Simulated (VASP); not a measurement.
# Al14GeN16 (a cell with a defect) in VASP: further runs

Al14GeN16 (a cell with a defect) is run at these levels: PBE; tasks: single point.

Program: VASP 6.6.1. These are calculated values, not measurements. Logs are shortened: lines on timing, memory, paths and dates and some standing lists are left out, and cuts for length are marked.

## 1. The cell of the first run

The cell holds a defect, 31 atoms: a = 6.260 Å, b = 6.260 Å, c = 10.035 Å, α = 90.00°, β = 90.00°, γ = 120.00°.

## 2. Single point, PBE

INCAR reads:

```
  PREC = Accurate
  ENCUT = 520
  EDIFF = 1E-6
  ISMEAR = -1
  SIGMA = 0.01
  LREAL = Auto
  LASPH = T
  NELM = 120
  ALGO = Normal
  ISIF = 2
  LWAVE = F
  LCHARG = T
  GGA = PE
  LELF = T
  LVHAR = T
  NBANDS = 89
  NELECT = 138.0
  GGA_COMPAT = F
```

KPOINTS reads:

```
Automatic mesh
0
Gamma
  1 1 1
```

POSCAR reads:

```
Al14GeN16
1.0
    6.2595139300      0.0000000600      0.0000000000
   -3.1297570200      5.4208980500      0.0000000000
    0.0000000000      0.0000000000     10.0348065100
Ge N Al
1 16 14
Direct
    0.1723073440      0.3276248646      0.4339064232
    0.3297798308      0.1703961173      0.5038844541
    0.1596318700      0.3414600262      0.2368258917
    0.3377263317      0.1629403415      0.9297154849
    0.1634046457      0.3369972970      0.7102405007
    0.3393952451      0.6771794905      0.4382052604
    0.1556256963      0.8129590245      0.1792071425
    0.3397515609      0.6658605173      0.9430260554
    0.1631780366      0.8202078234      0.6930376777
    0.8228629251      0.1594244981      0.4378168125
    0.6901626415      0.3446170619      0.1780837526
    0.8343818214      0.1591256545      0.9426598301
    0.6802343689      0.3362767465      0.6930167506
    0.8346412743      0.6642473104      0.4386604760
    0.6669346295      0.8319519973      0.1908550004
    0.8326773288      0.6673206020      0.9373469225
    0.6679560839      0.8313541259      0.6875591466
    0.3323827728      0.1679042793      0.7263341842
    0.1730713141      0.3270622272      0.9834912103
    0.3310461699      0.6791728873      0.2390882174
    0.1621669581      0.8286721036      0.5018647838
    0.3328066705      0.6618977053      0.7497678199
    0.1698463299      0.8359880500      0.9996624240
    0.8219753850      0.1681470381      0.2386509394
    0.6714023546      0.3368738801      0.5017970197
    0.8384442506      0.1665434290      0.7496548132
    0.6649017302      0.3299571295      0.9988875212
    0.8391627811      0.6602333998      0.2371765711
    0.6690170908      0.8298442285      0.4967157060
    0.8354513909      0.6642364266      0.7499599511
    0.6691577129      0.8300248258      0.9999426486
```

Potentials or basis: VASP PAW PBE potentials, release 64 (Ge_d, N, Al).

Started as:

```
$ cat potpaw_PBE.64/Ge_d/POTCAR potpaw_PBE.64/N/POTCAR potpaw_PBE.64/Al/POTCAR > POTCAR
$ mpirun -np 1 vasp_gam > vasp.out
```

OUTCAR:

```text
PREC = Accurate
   ENCUT = 520
   EDIFF = 1E-6
   ISMEAR = -1
   LREAL = Auto
   LASPH = T
   NELM = 120
   ISIF = 2
   GGA = PE
   NELECT = 138.0

 ion  position               nearest neighbor table
   1  0.172  0.328  0.434-   2 1.84  10 1.90   6 1.90   3 1.98  24 2.73  20 2.73
   2  0.330  0.170  0.504-   1 1.84  25 1.85  21 1.85  18 2.23
   3  0.160  0.341  0.237-  24 1.83  20 1.83   1 1.98  19 2.55
   4  0.338  0.163  0.930-  19 1.86  27 1.90  23 1.91  18 2.04
   5  0.163  0.337  0.710-  22 1.81  26 1.81  18 1.84
   6  0.339  0.677  0.438-  29 1.88  21 1.89   1 1.90  20 2.00
   7  0.156  0.813  0.179-  20 1.79  23 1.81  28 1.81
   8  0.340  0.666  0.943-  31 1.87  19 1.88  23 1.93  22 1.94
   9  0.163  0.820  0.693-  30 1.87  22 1.87  18 1.91  21 1.92
  10  0.823  0.159  0.438-  29 1.88   1 1.90  25 1.90  24 2.00
  11  0.690  0.345  0.178-  24 1.78  27 1.80  28 1.81
  12  0.834  0.159  0.943-  31 1.87  19 1.88  27 1.93  26 1.94
  13  0.680  0.336  0.693-  26 1.87  30 1.87  18 1.92  25 1.92
  14  0.835  0.664  0.439-  25 1.88  21 1.89  29 1.89  28 2.02
  15  0.667  0.832  0.191-  24 1.89  20 1.89  31 1.92  28 1.92
  16  0.833  0.667  0.937-  31 1.88  30 1.88  27 1.93  23 1.93
  17  0.668  0.831  0.688-  29 1.92  30 1.92  26 1.92  22 1.92
  18  0.332  0.168  0.726-   5 1.84   9 1.91  13 1.92   4 2.04   2 2.23  25 2.91  21 2.91  26 3.10
                            22 3.10  19 3.10  30 3.14  30 3.14  22 3.18  26 3.18  27 3.28  23 3.28
  19  0.173  0.327  0.983-   4 1.86   8 1.88  12 1.88   3 2.55  22 2.97  26 2.97  23 3.07  27 3.07
                            18 3.10  31 3.13  31 3.14  24 3.19  27 3.19  20 3.20  23 3.20
  20  0.331  0.679  0.239-   7 1.79   3 1.83  15 1.89   6 2.00   1 2.73  23 2.96  28 3.02  31 3.02
                            24 3.07  21 3.15  29 3.17  24 3.19  19 3.20  28 3.24
  21  0.162  0.829  0.502-   2 1.85  14 1.89   6 1.89   9 1.92  18 2.91  30 3.06  25 3.08  22 3.09
                            29 3.09  20 3.15  29 3.17  28 3.18  25 3.18
  22  0.333  0.662  0.750-   5 1.81   9 1.87  17 1.92   8 1.94  19 2.97  21 3.09  26 3.10  18 3.10
                            31 3.10  23 3.10  30 3.12  29 3.13  30 3.14  26 3.16  18 3.18
  23  0.170  0.836  1.000-   7 1.81   4 1.91   8 1.93  16 1.93  20 2.96  28 2.98  19 3.07  30 3.09
                            27 3.10  22 3.10  31 3.12  31 3.14  27 3.16  19 3.20  18 3.28
  24  0.822  0.168  0.239-  11 1.78   3 1.83  15 1.89  10 2.00   1 2.73  27 2.96  31 3.02  28 3.03
                            20 3.07  25 3.16  29 3.17  19 3.19  20 3.19  28 3.23
  25  0.671  0.337  0.502-   2 1.85  14 1.88  10 1.90  13 1.92  18 2.91  30 3.06  21 3.08  26 3.09
                            29 3.09  24 3.16  29 3.17  28 3.18  21 3.18
  26  0.838  0.167  0.750-   5 1.81  13 1.87  17 1.92  12 1.94  19 2.97  25 3.09  18 3.10  27 3.10
                            22 3.10  31 3.10  30 3.12  29 3.13  30 3.13  22 3.16  18 3.18
  27  0.665  0.330  0.999-  11 1.80   4 1.90  12 1.93  16 1.93  24 2.96  28 2.99  19 3.07  30 3.09
                            23 3.10  26 3.10  31 3.12  31 3.14  23 3.16  19 3.19  18 3.28
  28  0.839  0.660  0.237-  11 1.81   7 1.81  15 1.92  14 2.02  23 2.98  27 2.99  31 3.01  20 3.02
                            24 3.03  21 3.18  25 3.18  29 3.19  24 3.23  20 3.24
  29  0.669  0.830  0.497-   6 1.88  10 1.88  14 1.89  17 1.92  21 3.09  25 3.09  30 3.11  22 3.13
                            26 3.13  25 3.17  21 3.17  20 3.17  24 3.17  28 3.19
  30  0.835  0.664  0.750-   9 1.87  13 1.87  16 1.88  17 1.92  21 3.06  25 3.06  27 3.09  31 3.09
                            23 3.09  29 3.11  22 3.12  26 3.12  26 3.13  18 3.14  22 3.14  18 3.14
  31  0.669  0.830  1.000-  12 1.87   8 1.87  16 1.88  15 1.92  28 3.01  24 3.02  20 3.02  30 3.09
                            22 3.10  26 3.10  23 3.12  27 3.12  19 3.13  19 3.14  27 3.14  23 3.14

  LATTYP: Found a hexagonal cell.
 ALAT       =     6.2595139300
 C/A-ratio  =     1.6031287129

  Lattice vectors:

 A1 = (   6.2595139300,   0.0000000600,   0.0000000000)
 A2 = (  -3.1297570200,   5.4208980500,   0.0000000000)
 A3 = (   0.0000000000,   0.0000000000,  10.0348065100)

Analysis of symmetry for initial positions (statically):
=====================================================================
 Subroutine PRICEL returns:
 Original cell was already a primitive cell.

 Routine SETGRP: Setting up the symmetry group for a
 hexagonal supercell.

 Subroutine GETGRP returns: Found  1 space group operations
 (whereof  1 operations were pure point group operations)
 out of a pool of 24 trial point group operations.

The static configuration has the point symmetry C_1 .

Analysis of symmetry for dynamics (positions and initial velocities):
=====================================================================
 Subroutine PRICEL returns:
 Original cell was already a primitive cell.

 Routine SETGRP: Setting up the symmetry group for a
 hexagonal supercell.

[... 94 lines left out ...]

Automatic generation of k-mesh.
 Grid dimensions read from file:
 generate k-points for:    1    1    1

 Generating k-lattice:

  Cartesian coordinates                     Fractional coordinates (reciprocal lattice)
     0.159756813  0.092235641  0.000000000     1.000000000  0.000000000  0.000000000
    -0.000000002  0.184471279  0.000000000     0.000000000  1.000000000  0.000000000
     0.000000000  0.000000000  0.099653142     0.000000000  0.000000000  1.000000000

  Length of vectors
     0.184471279  0.184471279  0.099653142

  Shift w.r.t. Gamma in fractional coordinates (k-lattice)
     0.000000000  0.000000000  0.000000000

 Subroutine IBZKPT returns following result:
 ===========================================

 Found      1 irreducible k-points:

 Following reciprocal coordinates:
            Coordinates               Weight
  0.000000  0.000000  0.000000      1.000000
   k-points           NKPTS =      1   k-points in BZ     NKDIM =      1   number of bands    NBANDS=     89
   number of dos      NEDOS =    301   number of ions     NIONS =     31
   total plane-waves  NPLWV = 184320
   dimension x,y,z NGX =    48 NGY =   48 NGZ =   80
   dimension x,y,z NGXF=    96 NGYF=   96 NGZF=  160
   ions per type =               1  16  14
   NGX,Y,Z   is equivalent  to a cutoff of  12.75, 12.75, 13.25 a.u.
   NGXF,Y,Z  is equivalent  to a cutoff of  25.50, 25.50, 26.51 a.u.
 SYSTEM =  unknown system
   PREC   = accura    normal or accurate (medium, high low for compatibility)
   ISTART =      0    job   : 0-new  1-cont  2-samecut
   ICHARG =      2    charge: 1-file 2-atom 10-const
   ISPIN  =      1    spin polarized calculation?
   LNONCOLLINEAR =      F non collinear calculations
   LSORBIT =      F    spin-orbit coupling
   LASPH  =      T    aspherical Exc in radial PAW
   ENCUT  =  520.0 eV  38.22 Ry    6.18 a.u.  11.64 11.64 18.66*2*pi/ulx,y,z
   NELM   =    120;   NELMIN=  2; NELMDL= -5     # of ELM steps
   EDIFF  = 0.1E-05   stopping-criterion for ELM
   LREAL  =      T    real-space projection
   EDIFFG = 0.1E-04   stopping-criterion for IOM
   NSW    =      0    number of steps for IOM
   IBRION =     -1    ionic relax: 0-MD 1-quasi-New 2-CG
   NFREE  =      0    steps in history (QN), initial steepest desc. (CG)
   ISIF   =      2    stress and relaxation
   ISYM   =      2    0-nonsym 1-usesym 2-fastsym
   POTIM  = 0.5000    time-step for ionic-motion
   TEBEG  =    0.0;   TEEND  =   0.0 temperature during run
   PSTRESS=    0.0 pullay stress
   NELECT =     138.0000    total number of electrons
   NUPDOWN=      -1.0000    fix difference up-down
   EMIN   =  10.00;   EMAX   =-10.00  energy-range for DOS
   EFERMI =   0.00;   METHOD = LEGACY
   ISMEAR =    -1;   SIGMA  =   0.01  broadening in eV -4-tet -1-fermi 0-gaus
   EFERMI_NEDOS =   21; number of points for ismear=-14 and -15
   IALGO  =     38    algorithm
   IMIX   =      4    mixing-type and parameters
     AMIX     =   0.40;   BMIX     =  1.00
     AMIX_MAG =   1.60;   BMIX_MAG =  1.00
  volume/ion in A,a.u.               =      10.98        74.12
  Fermi-wavevector in a.u.,A,eV,Ry     =   1.211512  2.289425 19.970092  1.467760
  Thomas-Fermi vector in A             =   2.347025
   LORBIT       =      0    0 simple, 1 ext, 2 COOP (PROOUT), +10 PAW based schemes
   GGA     = PE    functional components
   LHFCALC =     F    Hartree Fock is set to
   AEXX    =    0.0000 exact exchange contribution
   IVDW    =     0    specifies the selected vdW correction
   LEPSILON=     F    determine dielectric tensor
   LRPA    =     F    only Hartree local field effects (RPA)
 non-spin polarized calculation
  energy-cutoff  :      520.00
  volume of cell :      340.50
 maximum number of plane-waves:      4582
 NGX is ok and might be reduce to    48
   NGX = 23   NGY = 23   NGZ = 37

 number of electron     138.0000009 magnetization

 Free energy of the ion-electron system (eV)
  ---------------------------------------------------
  ext. energy  EPLUGINS =         0.00000000
  ---------------------------------------------------
  free energy    TOTEN  =      -201.76090994 eV

  energy without entropy =     -201.76090994  energy(sigma->0) =     -201.76090994

 E-fermi :   7.7729     XC(G=0): -10.7304

 val. band max:        7.5013570197   @ k =   0.0000   0.0000   0.0000
 cond. band min:       8.7782672284   @ k =   0.0000   0.0000   0.0000
 fundamental gap:      1.2769102088
 Fermi energy:         7.7728893508

 k-point     1 :       0.0000    0.0000    0.0000
  band No.  band energies     occupation
      1     -18.5004      2.00000
      2     -18.4865      2.00000
      3     -18.4704      2.00000
      4     -18.4232      2.00000
      5     -18.4113      2.00000
      6     -10.0789      2.00000
[... 73 lines left out ...]
     80      11.6527      0.00000
     81      11.8150      0.00000
 [bands above 81 left out]

------------------------ aborting loop because EDIFF is reached ----------------------------------------

  FORCE on cell =-STRESS in cart. coord.  units (eV):
  Direction    XX          YY          ZZ          XY          YZ          ZX
  --------------------------------------------------------------------------------------
  -------------------------------------------------------------------------------------
  Total       37.0781113     39.2268948      7.6257050      1.8684213      0.0347886     -0.1108068
  in kB      174.4646048    184.5753316     35.8814286      8.7915313      0.1636915     -0.5213819
  external PRESSURE =     131.6404550 kB  Pullay stress =       0.0000000 kB

 VOLUME and BASIS-vectors are now :
 -----------------------------------------------------------------------------
  energy-cutoff  :      520.00
  volume of cell :      340.50
      direct lattice vectors                 reciprocal lattice vectors
     6.259513930  0.000000060  0.000000000     0.159756813  0.092235641  0.000000000
    -3.129757020  5.420898050  0.000000000    -0.000000002  0.184471279  0.000000000
     0.000000000  0.000000000 10.034806510     0.000000000  0.000000000  0.099653142

 POSITION                                       TOTAL-FORCE (eV/Angst)
 -----------------------------------------------------------------------------------
      0.05317      1.77602      4.35417         0.170278     -0.087072     -0.977774
      1.53096      0.92370      5.05638        -0.051672      0.024591     -0.019625
     -0.06947      1.85102      2.37650        -0.016074      0.004751      0.602605
      1.60404      0.88328      9.32952         0.047930     -0.034086      0.053224
     -0.03189      1.82683      7.12713         0.028449     -0.022497      0.450608
      0.00504      3.67092      4.39730         0.053944      0.050722     -0.032004
[... 23 lines left out ...]
      3.15062      3.60076      7.52570         0.013073     -0.005459     -0.014286
      1.59083      4.49948     10.03423         0.019686     -0.004190      0.005068
 -----------------------------------------------------------------------------------
    total drift:                                0.012127     -0.008767      0.000844

  FREE ENERGIE OF THE ION-ELECTRON SYSTEM (eV)
  ---------------------------------------------------
  free  energy   TOTEN  =      -201.7609099372 eV

  energy  without entropy=     -201.7609099372  energy(sigma->0) =     -201.76090994
```

Wall time 88 s (1 thread of Intel Xeon (Emerald Rapids), shared host); peak memory 0.42 GiB.

Results:

| Property | Result |
| --- | --- |
| Free energy | -201.7609 eV |
| Largest force | 0.996 eV/Å |

Forces in eV/Å, atoms in the order of the input:
```
Ge   0.170 -0.087 -0.978
N   -0.052  0.025 -0.020
N   -0.016  0.005  0.603
N    0.048 -0.034  0.053
N    0.028 -0.022  0.451
N    0.054  0.051 -0.032
N   -0.079 -0.009 -0.055
N   -0.007  0.001  0.075
N    0.020 -0.002  0.017
N   -0.037 -0.056 -0.016
N   -0.071  0.068 -0.030
N   -0.014  0.017  0.075
N    0.000 -0.012  0.021
N    0.015 -0.005  0.020
N    0.003  0.007 -0.035
N   -0.010  0.004 -0.012
N   -0.003  0.004  0.038
Al  -0.027  0.013 -0.010
Al   0.008 -0.009 -0.365
Al   0.003  0.124  0.036
Al   0.048 -0.003  0.048
Al  -0.001 -0.044 -0.003
Al  -0.012 -0.016 -0.026
Al  -0.125 -0.053  0.053
Al   0.018 -0.033  0.053
Al   0.030  0.028 -0.005
Al   0.001  0.020 -0.013
Al  -0.033  0.022  0.017
Al   0.007  0.007  0.049
Al   0.013 -0.005 -0.014
Al   0.020 -0.004  0.005
```

Caveat: the k points lie up to 1.16 Å⁻¹ apart, too coarse for converged energies, forces and pressures; the cell carries a net charge on a neutralising background, which shifts energy and pressure; the cell is charged against a uniform background, so pressure and absolute levels hang on convention.

## 3. Single point, PBE

INCAR reads:

```
SYSTEM = Al14GeN16
ALGO = Normal
EDIFF = 1E-6
ENCUT = 520
GGA = PE
GGA_COMPAT = .FALSE.
ISIF = 2
ISMEAR = -1
LASPH = .TRUE.
LCHARG = .FALSE.
LREAL = Auto
LWAVE = .FALSE.
NBANDS = 89
NELECT = 138.0
NELM = 120
PREC = Accurate
SIGMA = 0.01
```

KPOINTS reads:

```
k-points
0
G
  1 1 1
  0 0 0
```

POSCAR reads:

```
Al14GeN16
1.0
    6.2595139300      0.0000000600      0.0000000000
   -3.1297570200      5.4208980500      0.0000000000
    0.0000000000      0.0000000000     10.0348065100
Ge N Al
1 16 14
Direct
    0.1656938199      0.3342791586      0.5001607378
    0.3325061546      0.1674668773      0.5056864618
    0.1573365923      0.3426367593      0.1886017869
    0.3329283246      0.1670507553      0.9317393504
    0.1600825864      0.3398870363      0.6941057242
    0.3308034477      0.6643927041      0.4414899011
    0.1564273356      0.8145391384      0.1881028732
    0.3379028798      0.6683232214      0.9432666405
    0.1611894482      0.8205047084      0.6953278598
    0.8355796294      0.1691682968      0.4414874738
    0.6854370902      0.3435470612      0.1881045606
    0.8316517560      0.1620725964      0.9432687336
    0.6794682020      0.3387807806      0.6953269069
    0.8332474726      0.6667232676      0.4423712158
    0.6660773367      0.8338931699      0.1981809005
    0.8307788533      0.6691989609      0.9426558480
    0.6666964346      0.8332791307      0.6890707977
    0.3351796563      0.1647902958      0.7347629642
    0.1696391384      0.3303321999      1.0072310860
    0.3227070729      0.6618222575      0.2383691868
    0.1608036487      0.8289058049      0.5011381249
    0.3344489581      0.6696425906      0.7554743080
    0.1681825142      0.8382452263      1.0066000050
    0.8381509922      0.1772639907      0.2383691099
    0.6710696887      0.3391679630      0.5011383263
    0.8303270952      0.1655204350      0.7554740942
    0.6617347922      0.3317962737      1.0066012201
    0.8380459625      0.6619283137      0.2414770646
    0.6683371585      0.8316344305      0.4951565555
    0.8342320201      0.6657400521      0.7543091329
    0.6669528988      0.8330237749      1.0042979207
```

Potentials or basis: VASP PAW PBE potentials, release 64 (Ge_d, N, Al).

Started as:

```
$ cat potpaw_PBE.64/Ge_d/POTCAR potpaw_PBE.64/N/POTCAR potpaw_PBE.64/Al/POTCAR > POTCAR
$ mpirun -np 1 vasp_gam > vasp.out
```

It took 76 s on 1 thread of Intel Xeon 8481C, shared host; peak memory 0.42 GiB.

The run converged. Its results:

```
Free energy   : -201.8276 eV
Largest force : 0.038 eV/Å
```

Forces on the atoms (eV/Å):
```
Ge   0.018 -0.010 -0.002
N   -0.032  0.019 -0.006
N    0.002 -0.001  0.002
N    0.005 -0.003 -0.001
N    0.000  0.000 -0.001
N    0.005 -0.006  0.004
N    0.006 -0.004  0.005
N   -0.001 -0.002 -0.001
N   -0.003 -0.003 -0.005
N    0.007 -0.001  0.004
N    0.007 -0.003  0.005
N    0.001  0.002 -0.001
N    0.001  0.004 -0.005
N   -0.005  0.003 -0.005
N   -0.003  0.002  0.008
N    0.000  0.000  0.001
N    0.000  0.000 -0.001
Al   0.009 -0.005  0.000
Al   0.004 -0.002 -0.007
Al   0.007  0.014  0.010
Al  -0.002  0.004  0.000
Al  -0.001 -0.001 -0.004
Al  -0.002  0.009 -0.007
Al  -0.008 -0.014  0.010
Al  -0.005  0.000  0.000
Al   0.001  0.001 -0.004
Al  -0.009 -0.002 -0.007
Al  -0.005  0.003  0.009
Al  -0.001  0.000  0.001
Al   0.004 -0.002 -0.006
Al   0.000  0.000  0.003
```

Levels at points of the mesh, in eV from the Fermi level:
| k point | band 65 | band 66 | band 67 | band 68 | band 69 | band 70 | band 71 | band 72 | band 73 | band 74 |
| --- | --- | --- | --- | --- | --- | --- | --- | --- | --- | --- |
| (0.00, 0.00, 0.00) | -2.51 | -2.48 | -2.19 | -0.36 | -0.31 | 0.68 | 1.65 | 2.13 | 2.32 | 2.38 |

Caveat: the k points lie up to 1.16 Å⁻¹ apart, too coarse for converged energies, forces and pressures; the cell carries a net charge on a neutralising background, which shifts energy and pressure; the cell is charged against a uniform background, so pressure and absolute levels hang on convention.

[end of part 1 of 2]
